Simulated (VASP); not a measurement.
# CoSi (P4/mmm) in VASP: notebook

CoSi is run at these levels: PBE, r2SCAN; tasks: single point.

Everything below comes from runs of VASP 6.6.1. Logs are shortened: lines on timing, memory, paths and dates and some standing lists are left out, and cuts for length are marked.

### Step 1. The cell of the first run

Symmetry: P4/mmm, No. 123, tetragonal system. The conventional cell has a = 2.617 Å, b = 2.617 Å, c = 3.136 Å, α = 90.00°, β = 90.00°, γ = 90.00°. Within 3.2 Å of Co (site symmetry 4/mmm) lie 8 Si at 2.43 Å and 6 Co at 2.62 to 3.14 Å. Within 3.2 Å of Si (site symmetry 4/mmm) lie 8 Co at 2.43 Å and 6 Si at 2.62 to 3.14 Å.

### Step 2. Single point, PBE

The input, INCAR:

```
SYSTEM = CoSi
PREC = Accurate ; ENCUT = 520
EDIFF = 1E-7 ; ISMEAR = 0
SIGMA = 0.1 ; LREAL = .FALSE.
LASPH = .TRUE. ; NELM = 80
ALGO = Normal ; ISIF = 2
LWAVE = .FALSE. ; LCHARG = .FALSE.
GGA = PE ; NBANDS = 14
```

The input, KPOINTS:

```
Automatic mesh
0
G
  16 16 14
  0 0 0
```

The input, POSCAR:

```
CoSi
1.0
    2.6168231338      0.0000000000      0.0000000000
    0.0000000000      2.6168231338      0.0000000000
    0.0000000000      0.0000000000      3.1358237220
Co Si
1 1
Direct
    0.0000000000      0.0000000000      0.0000000000
    0.5000000000      0.5000000000      0.5000000000
```

Potentials or basis: VASP PAW PBE potentials, release 64 (Co, Si).

Command:

```
$ cat potpaw_PBE.64/Co/POTCAR potpaw_PBE.64/Si/POTCAR > POTCAR
$ mpirun -np 1 vasp_std > vasp.out
```

OUTCAR:

```text
SYSTEM = CoSi
   PREC = Accurate
   ENCUT = 520
   EDIFF = 1E-7
   ISMEAR = 0
   LREAL = .FALSE.
   LASPH = .TRUE.
   NELM = 80
   ISIF = 2
   GGA = PE

 ion  position               nearest neighbor table
   1  0.000  0.000  0.000-   2 2.43   2 2.43   2 2.43   2 2.43   2 2.43   2 2.43   2 2.43   2 2.43

   2  0.500  0.500  0.500-   1 2.43   1 2.43   1 2.43   1 2.43   1 2.43   1 2.43   1 2.43   1 2.43

  LATTYP: Found a simple tetragonal cell.
 ALAT       =     2.6168231338
 C/A-ratio  =     1.1983323143

  Lattice vectors:

 A1 = (   2.6168231338,   0.0000000000,   0.0000000000)
 A2 = (   0.0000000000,   2.6168231338,   0.0000000000)
 A3 = (   0.0000000000,   0.0000000000,   3.1358237220)

Analysis of symmetry for initial positions (statically):
=====================================================================
 Subroutine PRICEL returns:
 Original cell was already a primitive cell.

 Routine SETGRP: Setting up the symmetry group for a
 simple tetragonal supercell.

 Subroutine GETGRP returns: Found 16 space group operations
 (whereof 16 operations were pure point group operations)
 out of a pool of 16 trial point group operations.

The static configuration has the point symmetry D_4h.

Analysis of symmetry for dynamics (positions and initial velocities):
=====================================================================
 Subroutine PRICEL returns:
 Original cell was already a primitive cell.

 Routine SETGRP: Setting up the symmetry group for a
 simple tetragonal supercell.

 Subroutine GETGRP returns: Found 16 space group operations
 (whereof 16 operations were pure point group operations)
 out of a pool of 16 trial point group operations.

The dynamic configuration has the point symmetry D_4h.

 Subroutine INISYM returns: Found 16 space group operations
 (whereof 16 operations are pure point group operations),
 and found     1 'primitive' translations

----------------------------------------------------------------------------------------

                                     Primitive cell

  volume of cell :      21.4734

  direct lattice vectors                    reciprocal lattice vectors
     2.616823134  0.000000000  0.000000000     0.382142754  0.000000000  0.000000000
     0.000000000  2.616823134  0.000000000     0.000000000  0.382142754  0.000000000
     0.000000000  0.000000000  3.135823722     0.000000000  0.000000000  0.318895476

  length of vectors
     2.616823134  2.616823134  3.135823722     0.382142754  0.382142754  0.318895476

  position of ions in fractional coordinates (direct lattice)
     0.000000000  0.000000000  0.000000000
     0.500000000  0.500000000  0.500000000

  ion indices of the primitive-cell ions
   primitive index   ion index
                 1           1
                 2           2

----------------------------------------------------------------------------------------

 KPOINTS: Automatic mesh

Automatic generation of k-mesh.
 Grid dimensions read from file:
 generate k-points for:   16   16   14

 Generating k-lattice:

  Cartesian coordinates                     Fractional coordinates (reciprocal lattice)
     0.023883922  0.000000000  0.000000000     0.062500000  0.000000000  0.000000000
     0.000000000  0.023883922  0.000000000     0.000000000  0.062500000  0.000000000
     0.000000000  0.000000000  0.022778248     0.000000000  0.000000000  0.071428571

  Length of vectors
     0.023883922  0.023883922  0.022778248

  Shift w.r.t. Gamma in fractional coordinates (k-lattice)
     0.000000000  0.000000000  0.000000000

 Subroutine IBZKPT returns following result:
 ===========================================

 Found    360 irreducible k-points:

 Following reciprocal coordinates:
            Coordinates               Weight
  0.000000  0.000000  0.000000      1.000000
  0.062500  0.000000  0.000000      4.000000
  0.125000  0.000000  0.000000      4.000000
  0.187500  0.000000  0.000000      4.000000
  0.250000  0.000000  0.000000      4.000000
  0.312500  0.000000  0.000000      4.000000
[... 16 lines left out ...]
  0.437500  0.125000  0.000000      8.000000
  0.500000  0.125000  0.000000      4.000000
 [... further k-points ...]
   k-points           NKPTS =    360   k-points in BZ     NKDIM =    360   number of bands    NBANDS=     14
   number of dos      NEDOS =    301   number of ions     NIONS =      2
   total plane-waves  NPLWV =   9600
   dimension x,y,z NGX =    20 NGY =   20 NGZ =   24
   dimension x,y,z NGXF=    40 NGYF=   40 NGZF=   48
   ions per type =               1   1
   NGX,Y,Z   is equivalent  to a cutoff of  12.71, 12.71, 12.72 a.u.
   NGXF,Y,Z  is equivalent  to a cutoff of  25.41, 25.41, 25.45 a.u.
 SYSTEM =  CoSi
   PREC   = accura    normal or accurate (medium, high low for compatibility)
   ISTART =      0    job   : 0-new  1-cont  2-samecut
   ICHARG =      2    charge: 1-file 2-atom 10-const
   ISPIN  =      1    spin polarized calculation?
   LNONCOLLINEAR =      F non collinear calculations
   LSORBIT =      F    spin-orbit coupling
   LASPH  =      T    aspherical Exc in radial PAW
   ENCUT  =  520.0 eV  38.22 Ry    6.18 a.u.   4.87  4.87  5.83*2*pi/ulx,y,z
   NELM   =     80;   NELMIN=  2; NELMDL= -5     # of ELM steps
   EDIFF  = 0.1E-06   stopping-criterion for ELM
   LREAL  =      F    real-space projection
   EDIFFG = 0.1E-05   stopping-criterion for IOM
   NSW    =      0    number of steps for IOM
   IBRION =     -1    ionic relax: 0-MD 1-quasi-New 2-CG
   NFREE  =      0    steps in history (QN), initial steepest desc. (CG)
   ISIF   =      2    stress and relaxation
   ISYM   =      2    0-nonsym 1-usesym 2-fastsym
   POTIM  = 0.5000    time-step for ionic-motion
   TEBEG  =    0.0;   TEEND  =   0.0 temperature during run
   PSTRESS=    0.0 pullay stress
   NELECT =      13.0000    total number of electrons
   NUPDOWN=      -1.0000    fix difference up-down
   EMIN   =  10.00;   EMAX   =-10.00  energy-range for DOS
   EFERMI =   0.00;   METHOD = LEGACY
   ISMEAR =     0;   SIGMA  =   0.10  broadening in eV -4-tet -1-fermi 0-gaus
   EFERMI_NEDOS =   21; number of points for ismear=-14 and -15
   IALGO  =     38    algorithm
   IMIX   =      4    mixing-type and parameters
     AMIX     =   0.40;   BMIX     =  1.00
     AMIX_MAG =   1.60;   BMIX_MAG =  1.00
  volume/ion in A,a.u.               =      10.74        72.45
  Fermi-wavevector in a.u.,A,eV,Ry     =   1.384913  2.617106 26.095756  1.917984
  Thomas-Fermi vector in A             =   2.509373
   LORBIT       =      0    0 simple, 1 ext, 2 COOP (PROOUT), +10 PAW based schemes
   GGA     = PE    functional components
   LHFCALC =     F    Hartree Fock is set to
   AEXX    =    0.0000 exact exchange contribution
   IVDW    =     0    specifies the selected vdW correction
   LEPSILON=     F    determine dielectric tensor
   LRPA    =     F    only Hartree local field effects (RPA)
 non-spin polarized calculation
 Gauss-broadening in eV      SIGMA  =   0.10
  energy-cutoff  :      520.00
  volume of cell :       21.47
 maximum number of plane-waves:       600
 NGX is ok and might be reduce to    20
   NGX =  9   NGY =  9   NGZ = 11

 number of electron      12.9999994 magnetization

 Free energy of the ion-electron system (eV)
  ---------------------------------------------------
  ext. energy  EPLUGINS =         0.00000000
  ---------------------------------------------------
  free energy    TOTEN  =       -13.27655326 eV

  energy without entropy =      -13.26864524  energy(sigma->0) =      -13.27259925

 E-fermi :  12.8140     XC(G=0): -12.9516

 val. band max:       12.8118476892   @ k =   0.3750   0.0625   0.2143
 cond. band min:      12.8161489202   @ k =   0.5000   0.4375   0.2857
 fundamental gap:      0.0043012310
 Fermi energy:        12.8139642378

 k-point     1 :       0.0000    0.0000    0.0000
  band No.  band energies     occupation
      1      -1.4798      2.00000
      2       8.7604      2.00000
      3       9.1460      2.00000
      4      11.4130      2.00000
      5      11.4130      2.00000
      6      11.9370      2.00000
      7      12.1627      2.00000
      8      18.0640      0.00000
      9      18.0640      0.00000
     10      18.7996      0.00000
     11      20.6142      0.00000
     12      26.2273      0.00000
     13      31.8101      0.00000
     14      31.8101      0.00000

 k-point     2 :       0.0625    0.0000    0.0000
  band No.  band energies     occupation
      1      -1.3946      2.00000
      2       8.7936      2.00000
      3       9.1440      2.00000
      4      11.0919      2.00000
      5      11.4214      2.00000
      6      11.8827      2.00000
      7      12.5468      1.99984
      8      17.1667      0.00000
      9      18.1781      0.00000
     10      18.8153      0.00000
     11      21.3104      0.00000
     12      26.6214      0.00000
     13      30.6119      0.00000
     14      31.8102      0.00000

 k-point     3 :       0.1250    0.0000    0.0000
  band No.  band energies     occupation
      1      -1.1402      2.00000
      2       8.8664      2.00000
      3       9.1270      2.00000
      4      10.6134      2.00000
      5      11.4453      2.00000
      6      11.7349      2.00000
      7      13.2166      0.00000
      8      15.6761      0.00000
      9      18.5078      0.00000
     10      18.8234      0.00000
     11      22.2553      0.00000
     12      27.7986      0.00000
     13      28.7227      0.00000
     14      31.8106      0.00000
[... 324 lines left out ...]
 k-point    23 :       0.4375    0.1250    0.0000
  band No.  band energies     occupation
      1       2.7296      2.00000
      2       5.2733      2.00000
      3       9.2572      2.00000
      4       9.9416      2.00000
      5      10.5958      2.00000
      6      11.3255      2.00000
      7      12.9755      0.02238
      8      18.2382      0.00000
      9      18.5927      0.00000
     10      20.5128      0.00000
     11      20.7064      0.00000
     12      22.7989      0.00000
     13      25.5669      0.00000
     14      28.6118      0.00000

 k-point    24 :       0.5000    0.1250    0.0000
  band No.  band energies     occupation
      1       3.4439      2.00000
      2       4.4786      2.00000
      3       9.2145      2.00000
      4      10.0201      2.00000
      5      10.5216      2.00000
      6      11.3383      2.00000
      7      13.0015      0.00800
      8      18.6717      0.00000
      9      19.2087      0.00000
     10      19.6240      0.00000
     11      21.2250      0.00000
     12      21.9080      0.00000
     13      25.3748      0.00000
     14      28.6955      0.00000

 [... further k-points ...]
[... 5 lines left out ...]
  --------------------------------------------------------------------------------------
  -------------------------------------------------------------------------------------
  Total       -0.0026576     -0.0026576     -0.0285539      0.0000000      0.0000000      0.0000000
  in kB       -0.1982871     -0.1982871     -2.1304745      0.0000000      0.0000000      0.0000000
  external PRESSURE =      -0.8423496 kB  Pullay stress =       0.0000000 kB

 VOLUME and BASIS-vectors are now :
 -----------------------------------------------------------------------------
  energy-cutoff  :      520.00
  volume of cell :       21.47
      direct lattice vectors                 reciprocal lattice vectors
     2.616823134  0.000000000  0.000000000     0.382142754  0.000000000  0.000000000
     0.000000000  2.616823134  0.000000000     0.000000000  0.382142754  0.000000000
     0.000000000  0.000000000  3.135823722     0.000000000  0.000000000  0.318895476

 POSITION                                       TOTAL-FORCE (eV/Angst)
 -----------------------------------------------------------------------------------
      0.00000      0.00000      0.00000         0.000000      0.000000      0.000000
      1.30841      1.30841      1.56791         0.000000      0.000000      0.000000
 -----------------------------------------------------------------------------------
    total drift:                                0.000000      0.000000     -0.000000

  FREE ENERGIE OF THE ION-ELECTRON SYSTEM (eV)
  ---------------------------------------------------
  free  energy   TOTEN  =       -13.2765532628 eV

  energy  without entropy=      -13.2686452393  energy(sigma->0) =      -13.27259925
```

Run time: 82 s. Hardware: 1 thread of Intel Xeon 8259CL, shared host; peak memory 0.23 GiB.

What came out:

```yaml
Free_energy: -13.2766 eV
Pressure: -0.1 GPa
Band_gap_on_the_k_mesh: zero (an odd number of electrons rules out a gap without spin polarisation)
```

Stress tensor (GPa, compression positive):
```
-0.02  0.00  0.00
 0.00 -0.02  0.00
 0.00  0.00 -0.21
```

Levels at points of the mesh, in eV from the Fermi level:
```csv
k point,band 4,band 5,band 6,band 7,band 8,band 9,band 10,band 11
"(0.00, 0.00, 0.00)",-1.40,-1.40,-0.88,-0.65,5.25,5.25,5.99,7.80
"(0.50, 0.00, 0.00)",-2.96,-2.02,-1.18,0.23,5.91,6.14,6.43,10.16
"(0.50, 0.50, 0.00)",-3.63,-2.76,-2.76,-0.20,1.86,3.02,6.02,12.16
"(0.00, 0.00, 0.50)",-2.06,-2.06,-1.32,-0.83,6.79,8.75,8.75,11.46
"(0.50, 0.00, 0.50)",-4.01,-1.85,-1.62,-1.02,1.17,1.84,9.91,13.47
"(0.50, 0.50, 0.50)",-1.36,-0.85,-0.19,0.98,1.78,1.78,2.80,2.80
```

Caveat: the run has no spin polarisation. Spin polarisation is off, so any magnetic state and its effect on volume and gap are missing.

### Step 3. Single point, PBE

The input, INCAR:

```
ALGO = Normal
EDIFF = 1E-6
ENCUT = 520
GGA = PE
ISIF = 2
ISMEAR = 0
LASPH = T
LCHARG = F
LREAL = F
LWAVE = F
NBANDS = 14
NELM = 100
PREC = Accurate
SIGMA = 0.1
```

The input, KPOINTS:

```
k-points
0
Gamma
  16 16 14
```

POSCAR is that of step 2.

Potentials or basis: VASP PAW PBE potentials, release 64 (Co, Si).

Command:

```
$ cat potpaw_PBE.64/Co/POTCAR potpaw_PBE.64/Si/POTCAR > POTCAR
$ mpirun -np 1 vasp_std > vasp.out
```

Wall time 73 s (1 thread of Intel Xeon 8259CL, shared host); peak memory 0.23 GiB.

Results (log left out):

```
Free energy            : -13.2766 eV
Pressure               : -0.1 GPa
Band gap on the k mesh : zero (an odd number of electrons rules out a gap without spin polarisation)
```

Stress tensor (GPa, compression positive):
```
 0.01  0.00  0.00
 0.00  0.01  0.00
 0.00  0.00 -0.19
```

Levels at points of the mesh, in eV from the Fermi level:
```csv
k point,band 5,band 6,band 7,band 8,band 9,band 10
"(0.00, 0.00, 0.00)",-1.40,-0.88,-0.65,5.25,5.25,5.99
"(0.50, 0.00, 0.00)",-2.02,-1.18,0.23,5.91,6.14,6.43
"(0.50, 0.50, 0.00)",-2.76,-2.76,-0.20,1.86,3.02,6.02
"(0.00, 0.00, 0.50)",-2.06,-1.32,-0.83,6.79,8.75,8.75
"(0.50, 0.00, 0.50)",-1.85,-1.62,-1.02,1.17,1.84,9.91
"(0.50, 0.50, 0.50)",-0.85,-0.19,0.98,1.78,1.78,2.80
```

Caveat: the run has no spin polarisation. Spin polarisation is off, so any magnetic state and its effect on volume and gap are missing.

### Step 4. Single point, r2SCAN

POSCAR is that of step 3.

The input, INCAR.step1:

```
ALGO = Normal
EDIFF = 1E-4
ENCUT = 520
GGA = PE
ISMEAR = 0
LASPH = True
LCHARG = False
LREAL = False
LWAVE = True
NBANDS = 14
NELM = 60
PREC = Accurate
SIGMA = 0.1
```

The input, INCAR.step2:

```
ALGO = Normal
EDIFF = 1E-6
ENCUT = 520
ISIF = 2
ISMEAR = 0
ISTART = 1
LASPH = True
LCHARG = True
LELF = True
LMIXTAU = True
LREAL = False
LVHAR = True
LWAVE = False
METAGGA = R2SCAN
NBANDS = 14
NELM = 60
PREC = Accurate
SIGMA = 0.1
```

KPOINTS is that of step 3.

Command:

```
$ cat potpaw_PBE.64/Co/POTCAR potpaw_PBE.64/Si/POTCAR > POTCAR
$ cp INCAR.step1 INCAR
$ mpirun -np 1 vasp_std > vasp.out
$ cp INCAR.step2 INCAR
$ mpirun -np 1 vasp_std > vasp.out
```

Wall time 4.3 min (1 thread of Intel Xeon 8259CL, shared host); peak memory 0.23 GiB.

The run converged. Its results:

```yaml
Free_energy: -22.5677 eV
Pressure: -8.5 GPa
Band_gap_on_the_k_mesh: zero (an odd number of electrons rules out a gap without spin polarisation)
```

Stress tensor (GPa, compression positive):
```
-9.20  0.00  0.00
 0.00 -9.20  0.00
 0.00  0.00 -7.11
```

Levels at points of the mesh, in eV from the Fermi level:
| k point | band 4 | band 5 | band 6 | band 7 | band 8 | band 9 | band 10 | band 11 |
| --- | --- | --- | --- | --- | --- | --- | --- | --- |
| (0.00, 0.00, 0.00) | -1.47 | -1.47 | -1.08 | -0.76 | 5.58 | 5.58 | 6.17 | 8.09 |
| (0.50, 0.00, 0.00) | -3.08 | -2.24 | -1.24 | 0.24 | 6.16 | 6.36 | 6.75 | 10.84 |
| (0.50, 0.50, 0.00) | -3.87 | -2.91 | -2.91 | -0.15 | 1.98 | 3.08 | 6.45 | 12.82 |
| (0.00, 0.00, 0.50) | -2.16 | -2.16 | -1.44 | -1.04 | 7.06 | 9.29 | 9.29 | 12.03 |
| (0.50, 0.00, 0.50) | -4.18 | -2.08 | -1.70 | -1.12 | 1.28 | 1.94 | 10.68 | 14.28 |
| (0.50, 0.50, 0.50) | -1.08 | -0.95 | -0.14 | 0.90 | 1.74 | 1.74 | 2.89 | 2.89 |

Caveat: the cell stands under tension; the PAW data sets were made with another functional, which shifts forces and pressure a little; the run has no spin polarisation.
